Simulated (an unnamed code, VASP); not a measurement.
# Sn2SeS3: VASP beside the unnamed code

The input INCAR:

```
SYSTEM = Sn2SeS3
ALGO = Fast
EDIFF = 1E-7
EDIFFG = -0.01
ENCUT = 600
GGA = PE
IBRION = 2
ISIF = 3
ISMEAR = 0
LASPH = .TRUE.
LCHARG = .FALSE.
LREAL = .FALSE.
LWAVE = .FALSE.
NELM = 80
NSW = 100
PREC = Accurate
SIGMA = 0.1
```

The input KPOINTS:

```
k-points
0
G
  10 10 10
  0 0 0
```

File POSCAR:

```
Sn2SeS3
1.0
   -2.8890990640      2.8890990640      4.8636915307
    2.8890990640     -2.8890990640      4.8636915307
    2.8890990640      2.8890990640     -4.8636915307
Sn Se S
2 1 3
Direct
    0.5000000000      0.0000000000      0.5000000000
    0.0000000000      0.5000000000      0.5000000000
    0.5000000000      0.5000000000      0.0000000000
    0.7574608599      0.7574608599      0.0000000000
    0.2425391401      0.2425391401      0.0000000000
    0.0000000000      0.0000000000      0.0000000000
```

Input for the unnamed code:

```yaml
crystal:
  lattice:
    - [-2.889099064, 2.889099064, 4.8636915307]
    - [2.889099064, -2.889099064, 4.8636915307]
    - [2.889099064, 2.889099064, -4.8636915307]
  atoms:
    - { symbol: Sn, position: [0.5, 0.0, 0.5] }
    - { symbol: Sn, position: [0.0, 0.5, 0.5] }
    - { symbol: Se, position: [0.5, 0.5, 0.0] }
    - { symbol: S, position: [0.7574608599, 0.7574608599, 0.0] }
    - { symbol: S, position: [0.2425391401, 0.2425391401, 0.0] }
    - { symbol: S, position: [0.0, 0.0, 0.0] }
basis:
  ecutwfc: 420
kpoints:
  mp_grid: { grid: [10, 10, 10] }
hamiltonian:
  xc: pbe
scf:
  occupations: { method: gaussian, width: 0.1 }
output:
  forces: true
  stress: true
  eigenvalues: true
relax:
  adjacent_minimum: "off"
  f_tol: 0.01
  max_steps: 80
  cell: { stress_tol: 0.05 }
```

Alike in both runs: task relaxation of cell and atoms; functional PBE; k mesh 10 × 10 × 10; occupations gaussian, width 0.1 eV; no spin polarisation.

```csv
,VASP,unnamed code
version,VASP 6.6.1,unnamed code
potentials or method,"VASP PAW PBE potentials, release 64 (Sn_d, Se, S)","scalar-relativistic, plane waves, PAW"
plane-wave cutoff (eV),600,420
valence electrons in the cell,52,62
```

|  | VASP | unnamed code | unnamed code less VASP |
| --- | --- | --- | --- |
| gap on the k mesh at the Fermi level, each at its own relaxed structure (eV) | none | none | - |
| relaxed volume (Å³/atom) | 26.99 | 27.01 | +0.018 |
| relaxed length of the cell vector where the two differ most in proportion (Å) | 6.343 | 6.346 | +0.0030 |

A gap of «none» marks a metal or a gap that the smearing closes. VASP's potentials hold 52 valence electrons a cell and the unnamed code's 62, so a difference there can come from the potentials and not from the codes.

Cost of the runs:

- unnamed code: 284 s of wall time on 1 thread of an Intel Xeon at 2.5 GHz (Skylake/Cascade Lake), started by `dft run input.yaml --threads 1 --pin off --max-ram 2560MiB --backend cpu --events-out ev --progress --plain --runs-dir out`.

Each time is that of a single run on a shared host, so it is rough. The unnamed code's time covers its whole relaxation, of 4 steps. The unnamed code was a development build.
